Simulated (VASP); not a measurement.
# LaS3 (P1) in VASP: notebook

Runs on LaS3. Level: PBE. Tasks: single point.

All numbers are computed with VASP 6.6.1; they aren't measurements. Logs are shortened: lines on timing, memory, paths and dates and some standing lists are left out, and cuts for length are marked.

## Step 1: The cell of the first run

The typed cell holds 8 atoms: a = 4.402 Å, b = 6.270 Å, c = 7.450 Å, α = 86.60°, β = 89.27°, γ = 78.89°.

## Step 2: Single point, PBE

File INCAR:

```
SYSTEM = LaS3
  ALGO = Normal
  EDIFF = 1E-6
  ENCUT = 500
  GGA = PE
  GGA_COMPAT = .FALSE.
  ISIF = 2
  ISMEAR = 0
  LASPH = .TRUE.
  LCHARG = .FALSE.
  LMAXMIX = 6
  LREAL = .FALSE.
  LWAVE = .FALSE.
  NBANDS = 39
  NELM = 200
  PREC = Accurate
  SIGMA = 0.1
```

File KPOINTS:

```
k-points
0
G
  4 4 4
  0 0 0
```

File POSCAR:

```
LaS3
1.0
    4.4020862407      0.0000000000      0.0000000000
    1.2087053972      6.1526656674      0.0000000000
    0.0946344273      0.4317740691      7.4373216154
La S
2 6
Direct
    0.0946692792      0.2429412748      0.6702261418
    0.6809084558      0.6889157970      0.1671816374
    0.5777905404      0.3026362096      0.4158542166
    0.9266465614      0.0588955501      0.0090176346
    0.1851816134      0.7439353850      0.9039405689
    0.7910476365      0.9536806051      0.4807022246
    0.5656957027      0.3705204952      0.9186524532
    0.1780602106      0.6384746832      0.4344251230
```

Potentials or basis: VASP PAW PBE potentials, release 64 (La, S).

Started as:

```sh
$ cat potpaw_PBE.64/La/POTCAR potpaw_PBE.64/S/POTCAR > POTCAR
$ mpirun -np 1 vasp_std > vasp.out
```

OUTCAR:

```text
SYSTEM = LaS3
   EDIFF = 1E-6
   ENCUT = 500
   GGA = PE
   ISIF = 2
   ISMEAR = 0
   LASPH = .TRUE.
   LREAL = .FALSE.
   NELM = 200
   PREC = Accurate

 ion  position               nearest neighbor table
   1  0.095  0.243  0.670-   4 2.86   6 2.89   3 2.89   3 2.93   7 2.97   8 3.03   7 3.05
   2  0.681  0.689  0.167-   5 2.91   7 2.92   4 2.92   8 2.94   5 3.00   8 3.01   6 3.04   3 3.06

   3  0.578  0.303  0.416-   6 2.24   8 2.48   1 2.89   1 2.93   2 3.06
   4  0.927  0.059  0.009-   5 2.26   7 2.34   1 2.86   2 2.92
   5  0.185  0.744  0.904-   4 2.26   7 2.60   2 2.91   2 3.00
   6  0.791  0.954  0.481-   3 2.24   8 2.39   1 2.89   2 3.04
   7  0.566  0.371  0.919-   4 2.34   5 2.60   2 2.92   1 2.97   1 3.05
   8  0.178  0.638  0.434-   6 2.39   3 2.48   2 2.94   2 3.01   1 3.03

  LATTYP: Found a triclinic cell.
 ALAT       =    10.0183478754
 B/A-ratio  =     1.5455458486
 C/A-ratio  =     0.6258784680
 COS(alpha) =     0.0022769920
 COS(beta)  =     0.6699893696
 COS(gamma) =     0.7144220135

  Lattice vectors:

 A1 = (  -1.3033398245,  -6.5844397365,  -7.4373216154)
 A2 = (   4.2128173861,  -0.8635481382, -14.8746432308)
 A3 = (  -1.2087053972,  -6.1526656674,   0.0000000000)

Analysis of symmetry for initial positions (statically):
=====================================================================
 Subroutine PRICEL returns:
 Original cell was already a primitive cell.

 Routine SETGRP: Setting up the symmetry group for a
 triclinic supercell.

 Subroutine GETGRP returns: Found  1 space group operations
 (whereof  1 operations were pure point group operations)
 out of a pool of  2 trial point group operations.

The static configuration has the point symmetry C_1 .

Analysis of symmetry for dynamics (positions and initial velocities):
=====================================================================
 Subroutine PRICEL returns:
 Original cell was already a primitive cell.

 Routine SETGRP: Setting up the symmetry group for a
 triclinic supercell.

 Subroutine GETGRP returns: Found  1 space group operations
 (whereof  1 operations were pure point group operations)
 out of a pool of  2 trial point group operations.

The dynamic configuration has the point symmetry C_1 .

 Subroutine INISYM returns: Found  1 space group operations
 (whereof  1 operations are pure point group operations),
 and found     1 'primitive' translations

----------------------------------------------------------------------------------------

                                     Primitive cell

  volume of cell :     201.4366

  direct lattice vectors                    reciprocal lattice vectors
     4.402086241  0.000000000  0.000000000     0.227165018 -0.044627093 -0.000299679
     1.208705397  6.152665667  0.000000000     0.000000000  0.162531178 -0.009435755
     0.094634427  0.431774069  7.437321615     0.000000000  0.000000000  0.134457006

  length of vectors
     4.402086241  6.270268220  7.450445445     0.231507263  0.162804844  0.134457006

  position of ions in fractional coordinates (direct lattice)
     0.094669279  0.242941275  0.670226142
     0.680908456  0.688915797  0.167181637
     0.577790540  0.302636210  0.415854217
     0.926646561  0.058895550  0.009017635
     0.185181613  0.743935385  0.903940569
     0.791047636  0.953680605  0.480702225
     0.565695703  0.370520495  0.918652453
     0.178060211  0.638474683  0.434425123

  ion indices of the primitive-cell ions
   primitive index   ion index
                 1           1
                 2           2
                 3           3
                 4           4
                 5           5
                 6           6
                 7           7
                 8           8

----------------------------------------------------------------------------------------

 KPOINTS: k-points

Automatic generation of k-mesh.
 Grid dimensions read from file:
 generate k-points for:    4    4    4

 Generating k-lattice:

  Cartesian coordinates                     Fractional coordinates (reciprocal lattice)
     0.056791254 -0.011156773 -0.000074920     0.250000000  0.000000000  0.000000000
     0.000000000  0.040632795 -0.002358939     0.000000000  0.250000000  0.000000000
     0.000000000  0.000000000  0.033614252     0.000000000  0.000000000  0.250000000

  Length of vectors
     0.057876816  0.040701211  0.033614252

  Shift w.r.t. Gamma in fractional coordinates (k-lattice)
     0.000000000  0.000000000  0.000000000

 Subroutine IBZKPT returns following result:
 ===========================================

 Found     36 irreducible k-points:

 Following reciprocal coordinates:
            Coordinates               Weight
  0.000000  0.000000  0.000000      1.000000
  0.250000  0.000000  0.000000      2.000000
  0.500000  0.000000  0.000000      1.000000
  0.000000  0.250000  0.000000      2.000000
  0.250000  0.250000  0.000000      2.000000
  0.500000  0.250000  0.000000      2.000000
[... 16 lines left out ...]
  0.000000 -0.250000  0.250000      2.000000
  0.250000 -0.250000  0.250000      2.000000
 [... further k-points ...]
   k-points           NKPTS =     36   k-points in BZ     NKDIM =     36   number of bands    NBANDS=     39
   number of dos      NEDOS =    301   number of ions     NIONS =      8
   total plane-waves  NPLWV =  82944
   dimension x,y,z NGX =    32 NGY =   48 NGZ =   54
   dimension x,y,z NGXF=    64 NGYF=   96 NGZF=  108
   ions per type =               2   6
   NGX,Y,Z   is equivalent  to a cutoff of  12.08, 12.73, 12.05 a.u.
   NGXF,Y,Z  is equivalent  to a cutoff of  24.17, 25.45, 24.10 a.u.
 SYSTEM =  LaS3
   PREC   = accura    normal or accurate (medium, high low for compatibility)
   ISTART =      0    job   : 0-new  1-cont  2-samecut
   ICHARG =      2    charge: 1-file 2-atom 10-const
   ISPIN  =      1    spin polarized calculation?
   LNONCOLLINEAR =      F non collinear calculations
   LSORBIT =      F    spin-orbit coupling
   LASPH  =      T    aspherical Exc in radial PAW
   ENCUT  =  500.0 eV  36.75 Ry    6.06 a.u.   8.03 11.43 13.58*2*pi/ulx,y,z
   NELM   =    200;   NELMIN=  2; NELMDL= -5     # of ELM steps
   EDIFF  = 0.1E-05   stopping-criterion for ELM
   LREAL  =      F    real-space projection
   EDIFFG = 0.1E-04   stopping-criterion for IOM
   NSW    =      0    number of steps for IOM
   IBRION =     -1    ionic relax: 0-MD 1-quasi-New 2-CG
   NFREE  =      0    steps in history (QN), initial steepest desc. (CG)
   ISIF   =      2    stress and relaxation
   ISYM   =      2    0-nonsym 1-usesym 2-fastsym
   POTIM  = 0.5000    time-step for ionic-motion
   TEBEG  =    0.0;   TEEND  =   0.0 temperature during run
   PSTRESS=    0.0 pullay stress
   NELECT =      58.0000    total number of electrons
   NUPDOWN=      -1.0000    fix difference up-down
   EMIN   =  10.00;   EMAX   =-10.00  energy-range for DOS
   EFERMI =   0.00;   METHOD = LEGACY
   ISMEAR =     0;   SIGMA  =   0.10  broadening in eV -4-tet -1-fermi 0-gaus
   EFERMI_NEDOS =   21; number of points for ismear=-14 and -15
   IALGO  =     38    algorithm
   IMIX   =      4    mixing-type and parameters
     AMIX     =   0.40;   BMIX     =  1.00
     AMIX_MAG =   1.60;   BMIX_MAG =  1.00
  volume/ion in A,a.u.               =      25.18       169.92
  Fermi-wavevector in a.u.,A,eV,Ry     =   1.081031  2.042852 15.900140  1.168627
  Thomas-Fermi vector in A             =   2.217037
   LORBIT       =      0    0 simple, 1 ext, 2 COOP (PROOUT), +10 PAW based schemes
   GGA     = PE    functional components
   LHFCALC =     F    Hartree Fock is set to
   AEXX    =    0.0000 exact exchange contribution
   IVDW    =     0    specifies the selected vdW correction
   LEPSILON=     F    determine dielectric tensor
   LRPA    =     F    only Hartree local field effects (RPA)
 non-spin polarized calculation
 Gauss-broadening in eV      SIGMA  =   0.10
  energy-cutoff  :      500.00
  volume of cell :      201.44
 maximum number of plane-waves:      5136
   NGX = 17   NGY = 23   NGZ = 27

 number of electron      58.0000000 magnetization

 Free energy of the ion-electron system (eV)
  ---------------------------------------------------
  ext. energy  EPLUGINS =         0.00000000
  ---------------------------------------------------
  free energy    TOTEN  =       -43.48883588 eV

  energy without entropy =      -43.45130294  energy(sigma->0) =      -43.47006941

 E-fermi :   5.3675     XC(G=0):  -9.1645

 val. band max:        5.3478362089   @ k =  -0.2500   0.5000   0.2500
 cond. band min:       5.3726355573   @ k =   0.2500   0.0000   0.0000
 fundamental gap:      0.0247993484
 Fermi energy:         5.3674697316

 k-point     1 :       0.0000    0.0000    0.0000
  band No.  band energies     occupation
      1     -27.1133      2.00000
      2     -27.0513      2.00000
      3     -11.5309      2.00000
      4     -11.0630      2.00000
      5     -10.9716      2.00000
      6     -10.9120      2.00000
[... 31 lines left out ...]
     38       7.8146      0.00000
     39       7.8490      0.00000

 k-point     2 :       0.2500    0.0000    0.0000
  band No.  band energies     occupation
      1     -27.1069      2.00000
      2     -27.0454      2.00000
      3     -11.3924      2.00000
      4     -11.1803      2.00000
      5     -11.1185      2.00000
      6     -10.9375      2.00000
[... 31 lines left out ...]
     38       7.7945      0.00000
     39       7.8390      0.00000

 k-point     3 :       0.5000    0.0000    0.0000
  band No.  band energies     occupation
      1     -27.1006      2.00000
      2     -27.0394      2.00000
      3     -11.4467      2.00000
      4     -11.3182      2.00000
      5     -11.1182      2.00000
      6     -10.9064      2.00000
[... 31 lines left out ...]
     38       7.8020      0.00000
     39       7.8600      0.00000

 k-point     4 :       0.0000    0.2500    0.0000
  band No.  band energies     occupation
      1     -27.1131      2.00000
      2     -27.0513      2.00000
      3     -11.4579      2.00000
      4     -11.0926      2.00000
      5     -11.0424      2.00000
      6     -10.9547      2.00000
[... 31 lines left out ...]
     38       7.8102      0.00000
     39       7.8353      0.00000
[... 754 lines left out ...]
     38       7.8140      0.00000
     39       7.8297      0.00000

 k-point    23 :       0.0000   -0.2500    0.2500
  band No.  band energies     occupation
      1     -27.1130      2.00000
      2     -27.0514      2.00000
      3     -11.4055      2.00000
      4     -11.1994      2.00000
      5     -11.0515      2.00000
      6     -10.9152      2.00000
[... 31 lines left out ...]
     38       7.8189      0.00000
     39       7.8296      0.00000

 k-point    24 :       0.2500   -0.2500    0.2500
  band No.  band energies     occupation
      1     -27.1068      2.00000
      2     -27.0454      2.00000
      3     -11.3336      2.00000
      4     -11.2253      2.00000
      5     -11.0993      2.00000
      6     -11.0197      2.00000
[... 31 lines left out ...]
     38       7.7860      0.00000
     39       7.8312      0.00000

 [... further k-points ...]

------------------------ aborting loop because EDIFF is reached ----------------------------------------

  FORCE on cell =-STRESS in cart. coord.  units (eV):
  Direction    XX          YY          ZZ          XY          YZ          ZX
  --------------------------------------------------------------------------------------
  -------------------------------------------------------------------------------------
  Total        0.7867909      2.1346924     -0.0736860     -1.5405690      0.0768417      0.0592604
  in kB        6.2579415     16.9788187     -0.5860807    -12.2533070      0.6111800      0.4713428
  external PRESSURE =       7.5502265 kB  Pullay stress =       0.0000000 kB

 VOLUME and BASIS-vectors are now :
 -----------------------------------------------------------------------------
  energy-cutoff  :      500.00
  volume of cell :      201.44
      direct lattice vectors                 reciprocal lattice vectors
     4.402086241  0.000000000  0.000000000     0.227165018 -0.044627093 -0.000299679
     1.208705397  6.152665667  0.000000000     0.000000000  0.162531178 -0.009435755
     0.094634427  0.431774069  7.437321615     0.000000000  0.000000000  0.134457006

 POSITION                                       TOTAL-FORCE (eV/Angst)
 -----------------------------------------------------------------------------------
      0.77381      1.78412      4.98469         0.026616      0.035000     -0.030909
      3.84594      4.31085      1.24338         0.043205     -0.024819      0.141075
      2.94864      2.04157      3.09284         0.105828      0.127247     -0.063873
      4.15122      0.36626      0.06707         0.083122      0.020425      0.243436
      1.79993      4.96748      6.72290        -0.133247      0.002571     -0.020172
      4.68047      6.07523      3.57514        -0.052056     -0.101156      0.167881
      3.02503      2.67634      6.83231        -0.037002     -0.033153     -0.244619
      1.59668      4.11589      3.23096        -0.036466     -0.026115     -0.192819
 -----------------------------------------------------------------------------------
    total drift:                                0.000579     -0.000457     -0.000694

  FREE ENERGIE OF THE ION-ELECTRON SYSTEM (eV)
  ---------------------------------------------------
  free  energy   TOTEN  =       -43.4888358822 eV

  energy  without entropy=      -43.4513029438  energy(sigma->0) =      -43.47006941
```

Wall time 2.5 min (1 thread of Intel Xeon 6975P-C (Granite Rapids), shared host); peak memory 0.41 GiB.

What came out:

```yaml
Free_energy: -43.4888 eV
Pressure: 0.8 GPa
Largest_force: 0.258 eV/Å
Band_gap_on_the_k_mesh: zero (band 29 reaches 6.69 eV, above the bottom of band 30 at 4.40 eV)
```

Forces in eV/Å, atoms in the order of the input:
```
La   0.027  0.035 -0.031
La   0.043 -0.025  0.141
S    0.106  0.127 -0.064
S    0.083  0.020  0.243
S   -0.133  0.003 -0.020
S   -0.052 -0.101  0.168
S   -0.037 -0.033 -0.245
S   -0.036 -0.026 -0.193
```

Stress tensor (GPa, compression positive):
```
 0.63 -1.23  0.05
-1.23  1.70  0.06
 0.05  0.06 -0.06
```

Levels at points of the mesh, in eV from the Fermi level:
| k point | band 27 | band 28 | band 29 | band 30 | band 31 | band 32 |
| --- | --- | --- | --- | --- | --- | --- |
| (0.00, 0.00, 0.00) | -1.68 | -1.38 | -1.19 | -0.80 | 1.70 | 2.15 |
| (0.50, 0.00, 0.00) | -0.57 | -0.36 | 1.11 | 1.52 | 1.65 | 1.93 |
| (0.00, 0.50, 0.00) | -1.30 | -0.81 | 1.30 | 1.45 | 1.69 | 1.70 |
| (0.50, 0.50, 0.00) | -1.47 | -1.31 | -1.16 | -0.97 | 2.15 | 2.18 |
| (0.00, 0.00, 0.50) | -1.69 | -1.63 | -1.15 | -0.90 | 1.99 | 2.13 |
| (0.50, 0.00, 0.50) | -0.57 | -0.38 | 1.24 | 1.51 | 1.70 | 1.78 |
| (0.00, 0.50, 0.50) | -1.26 | -0.93 | 1.32 | 1.45 | 1.59 | 1.75 |
| (0.50, 0.50, 0.50) | -1.74 | -1.52 | -1.12 | -0.90 | 2.20 | 2.28 |

Caveat: the k points lie up to 0.36 Å⁻¹ apart; spin-orbit coupling is left out, which moves the levels of the heavy elements.

## Step 3: Single point, PBE

This run uses another cell than the first one, of 25.91 Å³/atom, 1.029 times its volume.

File INCAR:

```
ALGO = Normal
EDIFF = 1E-6
ENCUT = 500
GGA = PE
GGA_COMPAT = F
ISIF = 2
ISMEAR = 0
LASPH = T
LCHARG = F
LMAXMIX = 6
LREAL = F
LWAVE = F
NBANDS = 39
NELM = 200
PREC = Accurate
SIGMA = 0.1
```

File KPOINTS:

```
k-points
0
Gamma
  4 4 4
```

File POSCAR:

```
LaS3
1.0
    4.6572304346     -0.2666988920     -0.0812658195
    0.9060046141      5.8541112382      0.2320120439
   -0.0633380065      0.7176560659      7.5663672193
La S
2 6
Direct
    0.0756896313      0.2168184531      0.6580810200
    0.6936594630      0.6598321629      0.1775636646
    0.5590776661      0.2475251004      0.4219073435
    0.8432823401      0.1544655816      0.0498327788
    0.1585460647      0.8350385269      0.9469276360
    0.8685440509      0.8983737777      0.4572277785
    0.5827666334      0.3884716462      0.8673024267
    0.2184341505      0.5994747513      0.4211573520
```

Potentials or basis: VASP PAW PBE potentials, release 64 (La, S).

Started as:

```sh
$ cat potpaw_PBE.64/La/POTCAR potpaw_PBE.64/S/POTCAR > POTCAR
$ mpirun -np 1 vasp_std > vasp.out
```

Wall time 3.1 min (1 thread of Intel Xeon 6975P-C (Granite Rapids), shared host); peak memory 0.43 GiB.

The run converged. Its results:

```yaml
Free_energy: -43.8139 eV
Pressure: -0.2 GPa
Largest_force: 0.089 eV/Å
Band_gap_on_the_k_mesh: zero (band 29 reaches 5.98 eV, above the bottom of band 30 at 4.47 eV)
```

Forces in eV/Å, atoms in the order of the input:
```
La  -0.002  0.004 -0.029
La   0.002  0.003  0.025
S    0.001 -0.011  0.013
S   -0.034  0.065 -0.048
S   -0.001 -0.001  0.001
S    0.008  0.001 -0.009
S    0.038 -0.063  0.049
S   -0.012  0.004 -0.002
```

Stress tensor (GPa, compression positive):
```
-0.18  0.03 -0.05
 0.03 -0.13  0.06
-0.05  0.06 -0.17
```

Levels at points of the mesh, in eV from the Fermi level:
| k point | band 25 | band 26 | band 27 | band 28 | band 29 | band 30 | band 31 | band 32 | band 33 | band 34 |
| --- | --- | --- | --- | --- | --- | --- | --- | --- | --- | --- |
| (0.00, 0.00, 0.00) | -2.03 | -1.93 | -1.29 | -1.08 | -1.02 | -0.41 | 2.11 | 2.23 | 2.41 | 2.46 |
| (0.50, 0.00, 0.00) | -1.86 | -0.79 | -0.64 | -0.26 | 0.96 | 1.34 | 1.75 | 2.02 | 2.34 | 2.46 |
| (0.00, 0.50, 0.00) | -1.99 | -1.54 | -1.09 | -0.84 | 0.74 | 1.31 | 1.67 | 1.90 | 2.33 | 2.42 |
| (0.50, 0.50, 0.00) | -1.58 | -1.49 | -1.34 | -1.06 | -0.80 | -0.38 | 2.03 | 2.41 | 2.42 | 2.47 |
| (0.00, 0.00, 0.50) | -1.91 | -1.73 | -1.48 | -1.32 | -0.91 | -0.17 | 1.90 | 2.23 | 2.43 | 2.51 |
| (0.50, 0.00, 0.50) | -1.83 | -0.74 | -0.61 | -0.26 | 1.08 | 1.35 | 1.69 | 1.98 | 2.28 | 2.51 |
| (0.00, 0.50, 0.50) | -1.69 | -1.44 | -1.18 | -0.83 | 0.88 | 1.34 | 1.65 | 1.96 | 2.24 | 2.44 |
| (0.50, 0.50, 0.50) | -1.71 | -1.57 | -1.53 | -1.06 | -0.83 | -0.24 | 2.31 | 2.40 | 2.41 | 2.47 |

Caveat: spin-orbit coupling is left out, which moves the levels of the heavy elements.
